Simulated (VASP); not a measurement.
# Ti5Si2Te (P-3m1) in VASP: single point with PBE

Aim: the single point of Ti5Si2Te with PBE.

Program: VASP 6.6.1. These are calculated values, not measurements. Logs are shortened: lines on timing, memory, paths and dates and some standing lists are left out, and cuts for length are marked.

## Step 1: The cell of the first run

Symmetry: P-3m1, No. 164, trigonal system. The conventional cell has a = 3.801 Å, b = 3.801 Å, c = 12.080 Å, α = 90.00°, β = 90.00°, γ = 120.00°. Ti (site symmetry 3m) has 3 Si at 2.47 Å and 6 Ti at 2.74 to 3.30 Å within 3.3 Å. Ti (site symmetry 3m) has 3 Si at 2.57 Å and 3 Te at 2.92 Å and 3 Ti at 3.30 Å within 3.4 Å. Within 3.6 Å of Ti (site symmetry -3m) lie 6 Ti at 2.74 Å and 2 Si at 2.77 Å. Si (site symmetry 3m) has 7 Ti at 2.47 to 2.77 Å and 1 Te at 3.27 Å within 3.3 Å. Te (site symmetry -3m) has 6 Ti at 2.92 Å and 2 Si at 3.27 Å and 6 Te at 3.80 Å within 3.9 Å.

## Step 2: Single point, PBE

INCAR reads:

```
ALGO = Normal ; EDIFF = 1E-6
ENCUT = 500 ; GGA = PE
GGA_COMPAT = F ; ISIF = 2
ISMEAR = 0 ; LASPH = T
LCHARG = F ; LREAL = F
LWAVE = F ; NBANDS = 47
NELM = 120 ; PREC = Accurate
SIGMA = 0.2
```

KPOINTS reads:

```
k-points
0
Gamma
  6 6 1
```

POSCAR reads:

```
Ti5Si2Te
1.0
    3.8006228642      0.0000000000      0.0000000000
   -1.9003114321      3.2914359506      0.0000000000
    0.0000000000      0.0000000000     12.0802676718
Ti Si Te
5 2 1
Direct
    0.3333333333      0.6666666667      0.6364578266
    0.6666666667      0.3333333333      0.8399478563
    0.6666666667      0.3333333333      0.3635421734
    0.3333333333      0.6666666667      0.1600521437
    0.0000000000      0.0000000000      0.5000000000
    0.0000000000      0.0000000000      0.7296421638
    0.0000000000      0.0000000000      0.2703578362
    0.0000000000      0.0000000000      0.0000000000
```

Potentials or basis: VASP PAW PBE potentials, release 64 (Ti_sv, Si, Te).

Started as:

```bash
$ cat potpaw_PBE.64/Ti_sv/POTCAR potpaw_PBE.64/Si/POTCAR potpaw_PBE.64/Te/POTCAR > POTCAR
$ mpirun -np 1 vasp_std > vasp.out
```

OUTCAR:

```text
EDIFF = 1E-6
   ENCUT = 500
   GGA = PE
   ISIF = 2
   ISMEAR = 0
   LASPH = T
   LREAL = F
   NELM = 120
   PREC = Accurate

 ion  position               nearest neighbor table
   1  0.333  0.667  0.636-   6 2.47   6 2.47   6 2.47   5 2.74   5 2.74   5 2.74
   2  0.667  0.333  0.840-   6 2.57   6 2.57   6 2.57   8 2.92   8 2.92   8 2.92
   3  0.667  0.333  0.364-   7 2.47   7 2.47   7 2.47   5 2.74   5 2.74   5 2.74
   4  0.333  0.667  0.160-   7 2.57   7 2.57   7 2.57   8 2.92   8 2.92   8 2.92
   5  0.000  0.000  0.500-   1 2.74   3 2.74   1 2.74   3 2.74   3 2.74   1 2.74   6 2.77   7 2.77

   6  0.000  0.000  0.730-   1 2.47   1 2.47   1 2.47   2 2.57   2 2.57   2 2.57   5 2.77   8 3.27

   7  0.000  0.000  0.270-   3 2.47   3 2.47   3 2.47   4 2.57   4 2.57   4 2.57   5 2.77   8 3.27

   8  0.000  0.000  0.000-   2 2.92   4 2.92   4 2.92   2 2.92   2 2.92   4 2.92   6 3.27   7 3.27

  LATTYP: Found a hexagonal cell.
 ALAT       =     3.8006228642
 C/A-ratio  =     3.1784968158

  Lattice vectors:

 A1 = (   3.8006228642,   0.0000000000,   0.0000000000)
 A2 = (  -1.9003114321,   3.2914359506,   0.0000000000)
 A3 = (   0.0000000000,   0.0000000000,  12.0802676718)

Analysis of symmetry for initial positions (statically):
=====================================================================
 Subroutine PRICEL returns:
 Original cell was already a primitive cell.

 Routine SETGRP: Setting up the symmetry group for a
 hexagonal supercell.

 Subroutine GETGRP returns: Found 12 space group operations
 (whereof 12 operations were pure point group operations)
 out of a pool of 24 trial point group operations.

The static configuration has the point symmetry D_3d.

Analysis of symmetry for dynamics (positions and initial velocities):
=====================================================================
 Subroutine PRICEL returns:
 Original cell was already a primitive cell.

 Routine SETGRP: Setting up the symmetry group for a
 hexagonal supercell.

 Subroutine GETGRP returns: Found 12 space group operations
 (whereof 12 operations were pure point group operations)
 out of a pool of 24 trial point group operations.

The dynamic configuration has the point symmetry D_3d.

 Subroutine INISYM returns: Found 12 space group operations
 (whereof 12 operations are pure point group operations),
 and found     1 'primitive' translations

----------------------------------------------------------------------------------------

                                     Primitive cell

  volume of cell :     151.1182

  direct lattice vectors                    reciprocal lattice vectors
     3.800622864  0.000000000  0.000000000     0.263114767  0.151909382  0.000000000
    -1.900311432  3.291435951  0.000000000     0.000000000  0.303818763  0.000000000
     0.000000000  0.000000000 12.080267672     0.000000000  0.000000000  0.082779623

  length of vectors
     3.800622864  3.800622864 12.080267672     0.303818763  0.303818763  0.082779623

  position of ions in fractional coordinates (direct lattice)
     0.333333333  0.666666667  0.636457827
     0.666666667  0.333333333  0.839947856
     0.666666667  0.333333333  0.363542173
     0.333333333  0.666666667  0.160052144
     0.000000000  0.000000000  0.500000000
     0.000000000  0.000000000  0.729642164
     0.000000000  0.000000000  0.270357836
     0.000000000  0.000000000  0.000000000

  ion indices of the primitive-cell ions
   primitive index   ion index
                 1           1
                 2           2
                 3           3
                 4           4
                 5           5
                 6           6
                 7           7
                 8           8

----------------------------------------------------------------------------------------

 KPOINTS: k-points

Automatic generation of k-mesh.
 Grid dimensions read from file:
 generate k-points for:    6    6    1

 Generating k-lattice:

  Cartesian coordinates                     Fractional coordinates (reciprocal lattice)
     0.043852461  0.025318230  0.000000000     0.166666667  0.000000000  0.000000000
     0.000000000  0.050636461  0.000000000     0.000000000  0.166666667  0.000000000
     0.000000000  0.000000000  0.082779623     0.000000000  0.000000000  1.000000000

  Length of vectors
     0.050636461  0.050636461  0.082779623

  Shift w.r.t. Gamma in fractional coordinates (k-lattice)
     0.000000000  0.000000000  0.000000000

 Subroutine IBZKPT returns following result:
 ===========================================

 Found      7 irreducible k-points:

 Following reciprocal coordinates:
            Coordinates               Weight
  0.000000  0.000000  0.000000      1.000000
  0.166667 -0.000000  0.000000      6.000000
  0.333333  0.000000  0.000000      6.000000
  0.500000 -0.000000  0.000000      3.000000
  0.166667  0.166667  0.000000      6.000000
  0.333333  0.166667  0.000000     12.000000
  0.333333  0.333333  0.000000      2.000000
   k-points           NKPTS =      7   k-points in BZ     NKDIM =      7   number of bands    NBANDS=     47
   number of dos      NEDOS =    301   number of ions     NIONS =      8
   total plane-waves  NPLWV =  70560
   dimension x,y,z NGX =    28 NGY =   28 NGZ =   90
   dimension x,y,z NGXF=    56 NGYF=   56 NGZF=  180
   ions per type =               5   2   1
   NGX,Y,Z   is equivalent  to a cutoff of  12.25, 12.25, 12.39 a.u.
   NGXF,Y,Z  is equivalent  to a cutoff of  24.50, 24.50, 24.77 a.u.
 SYSTEM =  unknown system
   PREC   = accura    normal or accurate (medium, high low for compatibility)
   ISTART =      0    job   : 0-new  1-cont  2-samecut
   ICHARG =      2    charge: 1-file 2-atom 10-const
   ISPIN  =      1    spin polarized calculation?
   LNONCOLLINEAR =      F non collinear calculations
   LSORBIT =      F    spin-orbit coupling
   LASPH  =      T    aspherical Exc in radial PAW
   ENCUT  =  500.0 eV  36.75 Ry    6.06 a.u.   6.93  6.93 22.03*2*pi/ulx,y,z
   NELM   =    120;   NELMIN=  2; NELMDL= -5     # of ELM steps
   EDIFF  = 0.1E-05   stopping-criterion for ELM
   LREAL  =      F    real-space projection
   EDIFFG = 0.1E-04   stopping-criterion for IOM
   NSW    =      0    number of steps for IOM
   IBRION =     -1    ionic relax: 0-MD 1-quasi-New 2-CG
   NFREE  =      0    steps in history (QN), initial steepest desc. (CG)
   ISIF   =      2    stress and relaxation
   ISYM   =      2    0-nonsym 1-usesym 2-fastsym
   POTIM  = 0.5000    time-step for ionic-motion
   TEBEG  =    0.0;   TEEND  =   0.0 temperature during run
   PSTRESS=    0.0 pullay stress
   NELECT =      74.0000    total number of electrons
   NUPDOWN=      -1.0000    fix difference up-down
   EMIN   =  10.00;   EMAX   =-10.00  energy-range for DOS
   EFERMI =   0.00;   METHOD = LEGACY
   ISMEAR =     0;   SIGMA  =   0.20  broadening in eV -4-tet -1-fermi 0-gaus
   EFERMI_NEDOS =   21; number of points for ismear=-14 and -15
   IALGO  =     38    algorithm
   IMIX   =      4    mixing-type and parameters
     AMIX     =   0.40;   BMIX     =  1.00
     AMIX_MAG =   1.60;   BMIX_MAG =  1.00
  volume/ion in A,a.u.               =      18.89       127.47
  Fermi-wavevector in a.u.,A,eV,Ry     =   1.290367  2.438440 22.654330  1.665046
  Thomas-Fermi vector in A             =   2.422203
   LORBIT       =      0    0 simple, 1 ext, 2 COOP (PROOUT), +10 PAW based schemes
   GGA     = PE    functional components
   LHFCALC =     F    Hartree Fock is set to
   AEXX    =    0.0000 exact exchange contribution
   IVDW    =     0    specifies the selected vdW correction
   LEPSILON=     F    determine dielectric tensor
   LRPA    =     F    only Hartree local field effects (RPA)
 non-spin polarized calculation
 Gauss-broadening in eV      SIGMA  =   0.20
  energy-cutoff  :      500.00
  volume of cell :      151.12
 maximum number of plane-waves:      3850
 NGX is ok and might be reduce to    28

 number of electron      74.0000004 magnetization

 Free energy of the ion-electron system (eV)
  ---------------------------------------------------
  ext. energy  EPLUGINS =         0.00000000
  ---------------------------------------------------
  free energy    TOTEN  =       -54.71713457 eV

  energy without entropy =      -54.55307344  energy(sigma->0) =      -54.63510400

 E-fermi :   7.9696     XC(G=0): -10.8284

 val. band max:        7.9487965419   @ k =   0.5000  -0.0000   0.0000
 cond. band min:       8.0009865091   @ k =   0.1667  -0.0000   0.0000
 fundamental gap:      0.0521899672
 Fermi energy:         7.9696118196

 k-point     1 :       0.0000    0.0000    0.0000
  band No.  band energies     occupation
      1     -49.3454      2.00000
      2     -49.3452      2.00000
      3     -48.7083      2.00000
      4     -48.6748      2.00000
      5     -48.4689      2.00000
      6     -25.6474      2.00000
[... 39 lines left out ...]
     46      10.1057      0.00000
     47      10.1057      0.00000

 k-point     2 :       0.1667   -0.0000    0.0000
  band No.  band energies     occupation
      1     -49.3448      2.00000
      2     -49.3446      2.00000
      3     -48.7012      2.00000
      4     -48.6741      2.00000
      5     -48.4749      2.00000
      6     -25.6452      2.00000
[... 39 lines left out ...]
     46       9.6181      0.00000
     47       9.9253      0.00000

 k-point     3 :       0.3333    0.0000    0.0000
  band No.  band energies     occupation
      1     -49.3434      2.00000
      2     -49.3433      2.00000
      3     -48.6856      2.00000
      4     -48.6729      2.00000
      5     -48.4881      2.00000
      6     -25.6406      2.00000
[... 39 lines left out ...]
     46       9.5362      0.00000
     47       9.8983      0.00000

 k-point     4 :       0.5000   -0.0000    0.0000
  band No.  band energies     occupation
      1     -49.3428      2.00000
      2     -49.3427      2.00000
      3     -48.6765      2.00000
      4     -48.6727      2.00000
      5     -48.4956      2.00000
      6     -25.6382      2.00000
[... 39 lines left out ...]
     46       9.6048      0.00000
     47       9.7618      0.00000

 k-point     5 :       0.1667    0.1667    0.0000
  band No.  band energies     occupation
      1     -49.3438      2.00000
      2     -49.3436      2.00000
      3     -48.6897      2.00000
      4     -48.6732      2.00000
      5     -48.4846      2.00000
      6     -25.6417      2.00000
[... 39 lines left out ...]
     46       9.6513      0.00000
     47       9.8218      0.00000

 k-point     6 :       0.3333    0.1667    0.0000
  band No.  band energies     occupation
      1     -49.3428      2.00000
      2     -49.3427      2.00000
      3     -48.6768      2.00000
      4     -48.6724      2.00000
      5     -48.4956      2.00000
      6     -25.6379      2.00000
[... 39 lines left out ...]
     46       9.5060      0.00000
     47       9.7115      0.00000

 k-point     7 :       0.3333    0.3333    0.0000
  band No.  band energies     occupation
      1     -49.3424      2.00000
      2     -49.3424      2.00000
      3     -48.6721      2.00000
      4     -48.6721      2.00000
      5     -48.4996      2.00000
      6     -25.6359      2.00000
[... 39 lines left out ...]
     46       9.5841      0.00000
     47       9.5843      0.00000

------------------------ aborting loop because EDIFF is reached ----------------------------------------

  FORCE on cell =-STRESS in cart. coord.  units (eV):
  Direction    XX          YY          ZZ          XY          YZ          ZX
  --------------------------------------------------------------------------------------
  -------------------------------------------------------------------------------------
  Total        0.1495390      0.1495390      0.0544311      0.0000000      0.0000000      0.0000000
  in kB        1.5854347      1.5854347      0.5770869      0.0000000      0.0000000      0.0000000
  external PRESSURE =       1.2493188 kB  Pullay stress =       0.0000000 kB

 VOLUME and BASIS-vectors are now :
 -----------------------------------------------------------------------------
  energy-cutoff  :      500.00
  volume of cell :      151.12
      direct lattice vectors                 reciprocal lattice vectors
     3.800622864  0.000000000  0.000000000     0.263114767  0.151909382  0.000000000
    -1.900311432  3.291435951  0.000000000     0.000000000  0.303818763  0.000000000
     0.000000000  0.000000000 12.080267672     0.000000000  0.000000000  0.082779623

 POSITION                                       TOTAL-FORCE (eV/Angst)
 -----------------------------------------------------------------------------------
     -0.00000      2.19429      7.68858         0.000000      0.000000     -0.047505
      1.90031      1.09715     10.14679        -0.000000      0.000000     -0.006363
      1.90031      1.09715      4.39169        -0.000000      0.000000      0.047505
     -0.00000      2.19429      1.93347         0.000000      0.000000      0.006363
      0.00000      0.00000      6.04013        -0.000000      0.000000     -0.000000
      0.00000      0.00000      8.81427        -0.000000      0.000000     -0.001317
      0.00000      0.00000      3.26600         0.000000     -0.000000      0.001317
      0.00000      0.00000      0.00000        -0.000000      0.000000     -0.000000
 -----------------------------------------------------------------------------------
    total drift:                               -0.000000      0.000000      0.000000

  FREE ENERGIE OF THE ION-ELECTRON SYSTEM (eV)
  ---------------------------------------------------
  free  energy   TOTEN  =       -54.7171345664 eV

  energy  without entropy=      -54.5530734419  energy(sigma->0) =      -54.63510400
```

Wall time 2.3 min (1 thread of Intel Xeon (Emerald Rapids), shared host); peak memory 0.26 GiB.

Results:

| Property | Result |
| --- | --- |
| Free energy | -54.7171 eV |
| Pressure | 0.1 GPa |
| Largest force | 0.048 eV/Å |
| Band gap on the k mesh | zero (bands 37 and 38 overlap by 0.03 eV) |

Forces on the atoms (eV/Å):
```
Ti   0.000  0.000 -0.048
Ti   0.000  0.000 -0.006
Ti   0.000  0.000  0.048
Ti   0.000  0.000  0.006
Ti   0.000  0.000  0.000
Si   0.000  0.000 -0.001
Si   0.000  0.000  0.001
Te   0.000  0.000  0.000
```

Stress tensor (GPa, compression positive):
```
0.16 0.00 0.00
0.00 0.16 0.00
0.00 0.00 0.06
```

Levels at points of the mesh, in eV from the Fermi level:
```
           k point  band 33  band 34  band 35  band 36  band 37  band 38  band 39  band 40  band 41  band 42
(0.00, 0.00, 0.00)    -1.26    -0.76    -0.76    -0.09    -0.09    -0.06     0.39     0.39     0.51     0.63
(0.50, 0.00, 0.00)    -1.35    -1.17    -0.72    -0.47    -0.09    -0.02     0.97     0.98     1.04     1.16
```

Caveat: the k points lie up to 0.52 Å⁻¹ apart; spin-orbit coupling is left out, which moves the levels of the heavy elements.

The gap in the log of VASP goes by the Fermi energy; the results here count the filled bands.